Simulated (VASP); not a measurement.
**Al24H3NO36: single point with PBE+D3(BJ)**

The system is Al24H3NO36, a slab with vacuum.

```
Al O N H
1.0
     9.51800    0.00000    0.00000
    -4.75900    8.24283    0.00000
     0.00000    0.00000   21.50635
Al O N H
24 36 1 3
Direct
  0.00000 0.00000 0.21692
  0.33598 0.16647 0.30209
  0.99646 0.99828 0.35395
  0.33333 0.16667 0.11625
  0.16667 0.33333 0.19418
  0.16714 0.33646 0.31648
  0.00000 0.50000 0.21692
  0.33426 0.66505 0.30551
  0.99834 0.50028 0.36091
  0.33333 0.66667 0.11625
  0.16667 0.83333 0.19418
  0.16611 0.83332 0.31797
  0.50000 0.00000 0.21692
  0.83252 0.16742 0.30596
  0.50057 0.00048 0.36100
  0.83333 0.16667 0.11625
  0.66667 0.33333 0.19418
  0.66406 0.33514 0.31735
  0.50000 0.50000 0.21692
  0.82794 0.66413 0.30524
  0.51122 0.51246 0.38698
  0.83333 0.66667 0.11625
  0.66667 0.83333 0.19418
  0.66319 0.82917 0.31726
  0.15312 0.00000 0.15521
  0.00000 0.15312 0.15521
  0.34688 0.34688 0.15521
  0.49271 0.17490 0.35855
  0.33080 0.32647 0.36023
  0.18115 0.00972 0.35791
  0.00995 0.33482 0.25847
  0.16541 0.17617 0.25890
  0.32045 0.48580 0.25761
  0.15312 0.50000 0.15521
  0.00000 0.65312 0.15521
  0.34688 0.84688 0.15521
  0.49306 0.67043 0.35714
  0.32472 0.82014 0.35896
  0.17906 0.50491 0.35933
  0.01044 0.83681 0.25951
  0.16426 0.67612 0.25867
  0.32293 0.98752 0.25779
  0.65312 0.00000 0.15521
  0.50000 0.15312 0.15521
  0.84688 0.34688 0.15521
  0.99811 0.17764 0.35891
  0.82236 0.31988 0.35910
  0.68021 0.00389 0.35895
  0.51061 0.33240 0.25661
  0.66417 0.17530 0.25874
  0.82344 0.48873 0.25821
  0.65312 0.50000 0.15521
  0.50000 0.65312 0.15521
  0.84688 0.84688 0.15521
  0.99357 0.67593 0.35908
  0.82150 0.81738 0.35926
  0.67496 0.50482 0.35701
  0.51122 0.83549 0.25822
  0.66673 0.67972 0.25610
  0.82740 0.99082 0.25987
  0.49521 0.49176 0.47348
  0.35738 0.30474 0.42902
  0.43438 0.53643 0.49597
  0.59037 0.51902 0.49564
```

- Program: VASP 6.6.1
- Task: single point
- Functional: PBE
- Dispersion: D3(BJ)
- Potentials or basis: VASP PAW PBE potentials, release 64 (Al, O, N, H)
- Cutoff: 520 eV
- k mesh: 1 × 1 × 1
- Occupations: gaussian, width 0.03 eV
- Spin: no spin polarisation
- Dipole correction: no
- Further INCAR settings: LREAL = Auto; ALGO = Normal; EDIFF = 1e-06; NBANDS = 186; NELMDL = -8

```json
{
 "Largest force": "6.581 eV/Å",
 "Dispersion energy per atom": "-0.156 eV"
}
```

Forces in eV/Å, atoms in the order of the input:
```
Al  -0.045 -0.036 -2.632
Al  -0.105 -0.004  0.362
Al   0.129  0.112  0.156
Al   0.044  0.036  6.556
Al  -0.040  0.158 -0.637
Al  -0.009 -0.093  0.336
Al  -0.036  0.041 -2.294
Al   0.036  0.006  0.067
Al   0.003  0.004  0.059
Al   0.016 -0.015  6.581
Al   0.064 -0.055 -0.495
Al  -0.049  0.083  0.077
Al   0.064 -0.028 -2.374
Al   0.055 -0.007  0.070
Al   0.012 -0.037  0.070
Al  -0.009  0.017  6.581
Al  -0.055 -0.015 -0.488
Al  -0.002  0.001  0.011
Al  -0.005  0.104 -1.726
Al   0.001  0.040  0.023
Al  -0.163  0.439 -0.366
Al  -0.055 -0.014  6.563
Al   0.064 -0.178 -0.481
Al  -0.004 -0.013  0.052
O    1.855  0.478 -1.155
O   -1.340  1.391 -1.153
O   -0.546 -1.973 -1.306
O    0.023  0.063  0.004
O    1.041  0.143  2.507
O    0.080 -0.171 -0.145
O    0.011  0.010 -0.042
O    0.054  0.096  0.045
O    0.008 -0.059  0.020
O    1.845  0.495 -1.269
O   -1.370  1.451 -1.176
O   -0.531 -1.907 -1.260
O   -0.139  0.215 -0.186
O   -0.007 -0.048 -0.030
O    0.026  0.030 -0.033
O    0.006 -0.020 -0.059
O    0.005  0.001 -0.022
O    0.009  0.016 -0.038
O    1.960  0.500 -1.182
O   -1.373  1.327 -1.322
O   -0.512 -1.920 -1.246
O   -0.145  0.027 -0.110
O   -0.052 -0.031 -0.033
O    0.033  0.005 -0.035
O   -0.004 -0.014 -0.007
O   -0.006  0.013 -0.017
O   -0.009 -0.008 -0.012
O    1.950  0.518 -1.348
O   -1.477  1.390 -1.353
O   -0.463 -1.786 -1.272
O   -0.027  0.000 -0.027
O   -0.023 -0.053 -0.043
O    0.186 -0.023 -0.040
O    0.003  0.004 -0.032
O    0.001 -0.005 -0.032
O   -0.017 -0.007 -0.046
N   -3.326 -2.088 -3.612
H   -0.599  0.861 -1.549
H   -0.899  0.054  0.300
H    3.861  0.480  2.243
```

Levels at points of the mesh, in eV from the Fermi level:
| k point | band 144 | band 145 | band 146 | band 147 | band 148 | band 149 | band 150 | band 151 | band 152 | band 153 |
| --- | --- | --- | --- | --- | --- | --- | --- | --- | --- | --- |
| (0.00, 0.00, 0.00) | -0.58 | -0.54 | -0.50 | -0.20 | -0.20 | 0.26 | 0.67 | 0.69 | 0.70 | 2.91 |

Run time: 25 min on 1 thread of Oxide Virtual Turin-like Processor, with other jobs on the host, peak memory 1.5 GiB.

Caveat: the k points lie up to 0.76 Å⁻¹ apart; there is no dipole correction, which matters where the two faces differ.
